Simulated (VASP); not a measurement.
# SiGe5 (F-43m) in VASP: single point with PBE

Aim: the single point of SiGe5 with PBE.

All numbers are computed with VASP 6.6.1; they aren't measurements. Logs are shortened: lines on timing, memory, paths and dates and some standing lists are left out, and cuts for length are marked.

## (1) The cell of the first run

The structure is cubic, space group F-43m (No. 216). The conventional cell has a = 7.824 Å, b = 7.824 Å, c = 7.824 Å, α = 90.00°, β = 90.00°, γ = 90.00°. Si (site symmetry -43m) has 16 Ge at 3.24 to 3.39 Å within 4.3 Å. Within 4.3 Å of Ge (site symmetry -43m) lie 12 Ge at 3.24 Å and 4 Si at 3.39 Å. Ge (site symmetry 3m) has 9 Ge at 2.77 to 3.24 Å and 3 Si at 3.24 Å within 3.6 Å.

The cell was generated, and may not be a known phase.

## (2) Single point, PBE

Input file INCAR:

```
PREC = Accurate
ENCUT = 500
EDIFF = 1E-6
ISMEAR = 0
SIGMA = 0.2
LREAL = False
LASPH = True
NELM = 120
ALGO = Normal
ISIF = 2
LWAVE = False
LCHARG = False
GGA = PE
NBANDS = 46
GGA_COMPAT = False
```

Input file KPOINTS:

```
Automatic mesh
0
Gamma
  4 4 4
```

Input file POSCAR:

```
SiGe5
1.0
    0.0000000000      3.9120125049      3.9120125049
    3.9120125049      0.0000000000      3.9120125049
    3.9120125049      3.9120125049      0.0000000000
Si Ge
1 5
Direct
    0.0000000000      0.0000000000      0.0000000000
    0.7500000000      0.7500000000      0.7500000000
    0.3750410359      0.3750410359      0.8748768924
    0.3750410359      0.8748768924      0.3750410359
    0.3750410359      0.3750410359      0.3750410359
    0.8748768924      0.3750410359      0.3750410359
```

Potentials or basis: VASP PAW PBE potentials, release 64 (Si, Ge_d).

The run is started by

```console
> cat potpaw_PBE.64/Si/POTCAR potpaw_PBE.64/Ge_d/POTCAR > POTCAR
> mpirun -np 1 vasp_std > vasp.out
```

OUTCAR:

```text
PREC = Accurate
   ENCUT = 500
   EDIFF = 1E-6
   ISMEAR = 0
   LREAL = False
   LASPH = True
   NELM = 120
   ISIF = 2
   GGA = PE

 ion  position               nearest neighbor table
   1  0.000  0.000  0.000-
   2  0.750  0.750  0.750-
   3  0.375  0.375  0.875-   4 2.77   5 2.77   6 2.77   5 2.77   4 2.77   6 2.77
   4  0.375  0.875  0.375-   3 2.77   5 2.77   6 2.77   3 2.77   5 2.77   6 2.77
   5  0.375  0.375  0.375-   3 2.77   4 2.77   6 2.77   3 2.77   4 2.77   6 2.77
   6  0.875  0.375  0.375-   3 2.77   4 2.77   5 2.77   5 2.77   3 2.77   4 2.77

  LATTYP: Found a face centered cubic cell.
 ALAT       =     7.8240250098

  Lattice vectors:

 A1 = (   0.0000000000,   3.9120125049,   3.9120125049)
 A2 = (   3.9120125049,   0.0000000000,   3.9120125049)
 A3 = (   3.9120125049,   3.9120125049,   0.0000000000)

Analysis of symmetry for initial positions (statically):
=====================================================================
 Subroutine PRICEL returns:
 Original cell was already a primitive cell.

 Routine SETGRP: Setting up the symmetry group for a
 face centered cubic supercell.

 Subroutine GETGRP returns: Found 24 space group operations
 (whereof 24 operations were pure point group operations)
 out of a pool of 48 trial point group operations.

The static configuration has the point symmetry T_d .

Analysis of symmetry for dynamics (positions and initial velocities):
=====================================================================
 Subroutine PRICEL returns:
 Original cell was already a primitive cell.

 Routine SETGRP: Setting up the symmetry group for a
 face centered cubic supercell.

 Subroutine GETGRP returns: Found 24 space group operations
 (whereof 24 operations were pure point group operations)
 out of a pool of 48 trial point group operations.

The dynamic configuration has the point symmetry T_d .

 Subroutine INISYM returns: Found 24 space group operations
 (whereof 24 operations are pure point group operations),
 and found     1 'primitive' translations

----------------------------------------------------------------------------------------

                                     Primitive cell

  volume of cell :     119.7376
[... 78 lines left out ...]
   ENCUT  =  500.0 eV  36.75 Ry    6.06 a.u.  10.09 10.09 10.09*2*pi/ulx,y,z
   NELM   =    120;   NELMIN=  2; NELMDL= -5     # of ELM steps
   EDIFF  = 0.1E-05   stopping-criterion for ELM
   LREAL  =      F    real-space projection
   EDIFFG = 0.1E-04   stopping-criterion for IOM
   NSW    =      0    number of steps for IOM
   IBRION =     -1    ionic relax: 0-MD 1-quasi-New 2-CG
   NFREE  =      0    steps in history (QN), initial steepest desc. (CG)
   ISIF   =      2    stress and relaxation
   ISYM   =      2    0-nonsym 1-usesym 2-fastsym
   POTIM  = 0.5000    time-step for ionic-motion
   TEBEG  =    0.0;   TEEND  =   0.0 temperature during run
   PSTRESS=    0.0 pullay stress
   NELECT =      74.0000    total number of electrons
   NUPDOWN=      -1.0000    fix difference up-down
   EMIN   =  10.00;   EMAX   =-10.00  energy-range for DOS
   EFERMI =   0.00;   METHOD = LEGACY
   ISMEAR =     0;   SIGMA  =   0.20  broadening in eV -4-tet -1-fermi 0-gaus
   EFERMI_NEDOS =   21; number of points for ismear=-14 and -15
   IALGO  =     38    algorithm
   IMIX   =      4    mixing-type and parameters
     AMIX     =   0.40;   BMIX     =  1.00
     AMIX_MAG =   1.60;   BMIX_MAG =  1.00
  volume/ion in A,a.u.               =      19.96       134.67
  Fermi-wavevector in a.u.,A,eV,Ry     =   1.394468  2.635162 26.457081  1.944541
  Thomas-Fermi vector in A             =   2.518014
   LORBIT       =      0    0 simple, 1 ext, 2 COOP (PROOUT), +10 PAW based schemes
   GGA     = PE    functional components
   LHFCALC =     F    Hartree Fock is set to
   AEXX    =    0.0000 exact exchange contribution
   IVDW    =     0    specifies the selected vdW correction
   LEPSILON=     F    determine dielectric tensor
   LRPA    =     F    only Hartree local field effects (RPA)
 non-spin polarized calculation
 Gauss-broadening in eV      SIGMA  =   0.20
  energy-cutoff  :      500.00
  volume of cell :      119.74
 maximum number of plane-waves:      3071
   NGX = 21   NGY = 21   NGZ = 21

 number of electron      73.9999993 magnetization

 Free energy of the ion-electron system (eV)
  ---------------------------------------------------
  ext. energy  EPLUGINS =         0.00000000
  ---------------------------------------------------
  free energy    TOTEN  =       -24.44842455 eV

  energy without entropy =      -24.36523506  energy(sigma->0) =      -24.40682981

 E-fermi :   6.2907     XC(G=0): -10.8130

 val. band max:        6.2387517790   @ k =   0.5000   0.0000   0.0000
 cond. band min:       6.2992718515   @ k =   0.5000   0.2500   0.0000
 fundamental gap:      0.0605200725
 Fermi energy:         6.2907394823

 k-point     1 :       0.0000    0.0000    0.0000
  band No.  band energies     occupation
      1     -18.6518      2.00000
      2     -18.5962      2.00000
      3     -18.5962      2.00000
      4     -18.5962      2.00000
      5     -18.5936      2.00000
      6     -18.5936      2.00000
[... 381 lines left out ...]
     45      10.3459      0.00000
     46      10.5792      0.00000

------------------------ aborting loop because EDIFF is reached ----------------------------------------

  FORCE on cell =-STRESS in cart. coord.  units (eV):
  Direction    XX          YY          ZZ          XY          YZ          ZX
  --------------------------------------------------------------------------------------
  -------------------------------------------------------------------------------------
  Total       -0.2896985     -0.2896985     -0.2896985      0.0000000      0.0000000     -0.0000000
  in kB       -3.8763776     -3.8763776     -3.8763776      0.0000000      0.0000000     -0.0000000
  external PRESSURE =      -3.8763776 kB  Pullay stress =       0.0000000 kB

 VOLUME and BASIS-vectors are now :
 -----------------------------------------------------------------------------
  energy-cutoff  :      500.00
  volume of cell :      119.74
      direct lattice vectors                 reciprocal lattice vectors
     0.000000000  3.912012505  3.912012505    -0.127811452  0.127811452  0.127811452
     3.912012505  0.000000000  3.912012505     0.127811452 -0.127811452  0.127811452
     3.912012505  3.912012505  0.000000000     0.127811452  0.127811452 -0.127811452

 POSITION                                       TOTAL-FORCE (eV/Angst)
 -----------------------------------------------------------------------------------
      0.00000      0.00000      0.00000         0.000000      0.000000      0.000000
      5.86802      5.86802      5.86802         0.000000      0.000000      0.000000
      4.88969      4.88969      2.93433         0.029782      0.029782     -0.029782
      4.88969      2.93433      4.88969         0.029782     -0.029782      0.029782
      2.93433      2.93433      2.93433        -0.029782     -0.029782     -0.029782
      2.93433      4.88969      4.88969        -0.029782      0.029782      0.029782
 -----------------------------------------------------------------------------------
    total drift:                               -0.000000     -0.000000     -0.000000

  FREE ENERGIE OF THE ION-ELECTRON SYSTEM (eV)
  ---------------------------------------------------
  free  energy   TOTEN  =       -24.4484245480 eV

  energy  without entropy=      -24.3652350640  energy(sigma->0) =      -24.40682981
```

OSZICAR:

```text
N       E                     dE             d eps       ncg     rms          rms(c)
DAV:   1     0.782164067037E+03    0.78216E+03   -0.33835E+04   866   0.423E+03
DAV:   2     0.117522933159E+03   -0.66464E+03   -0.64576E+03   736   0.999E+02
DAV:   3    -0.144036868456E+02   -0.13193E+03   -0.12942E+03   786   0.230E+02
DAV:   4    -0.243163253210E+02   -0.99126E+01   -0.97110E+01   882   0.693E+01
DAV:   5    -0.245890343493E+02   -0.27271E+00   -0.27223E+00   834   0.122E+01    0.303E+00
DAV:   6    -0.244730553501E+02    0.11598E+00   -0.25982E-01   966   0.366E+00    0.160E+00
DAV:   7    -0.244524312501E+02    0.20624E-01   -0.86249E-02   850   0.229E+00    0.530E-01
DAV:   8    -0.244485222665E+02    0.39090E-02   -0.80834E-03  1036   0.123E+00    0.125E-01
DAV:   9    -0.244483813302E+02    0.14094E-03   -0.13076E-03   944   0.540E-01    0.666E-02
DAV:  10    -0.244484142823E+02   -0.32952E-04   -0.26194E-04   936   0.227E-01    0.227E-02
DAV:  11    -0.244484254522E+02   -0.11170E-04   -0.85438E-05   948   0.147E-01    0.715E-03
DAV:  12    -0.244484245480E+02    0.90421E-06   -0.66587E-06   588   0.643E-02
   1 F= -.24448425E+02 E0= -.24406830E+02  d E =-.831895E-01
```

stdout:

```text
POSCAR found type information on POSCAR SiGe
 POSCAR found :  2 types and       6 ions
 scaLAPACK will be used
 LDA part: xc-table for (Slater+PW92), standard interpolation
 POSCAR, INCAR and KPOINTS ok, starting setup
 FFT: planning ... GRIDC
 FFT: planning ... GRID_SOFT
 FFT: planning ... GRID
 WAVECAR not read
 entering main loop
```

It took 60 s on 1 thread of Intel Xeon (Emerald Rapids), shared host; peak memory 0.24 GiB.

Results:

```
Free energy            : -24.4484 eV
Pressure               : -0.4 GPa
Largest force          : 0.052 eV/Å
Band gap on the k mesh : zero (bands 37 and 38 overlap by 1.73 eV)
```

Forces on the atoms (eV/Å):
```
Si   0.000  0.000  0.000
Ge   0.000  0.000  0.000
Ge   0.030  0.030 -0.030
Ge   0.030 -0.030  0.030
Ge  -0.030 -0.030 -0.030
Ge  -0.030  0.030  0.030
```

The gap in the log of VASP goes by the Fermi energy; the results here count the filled bands.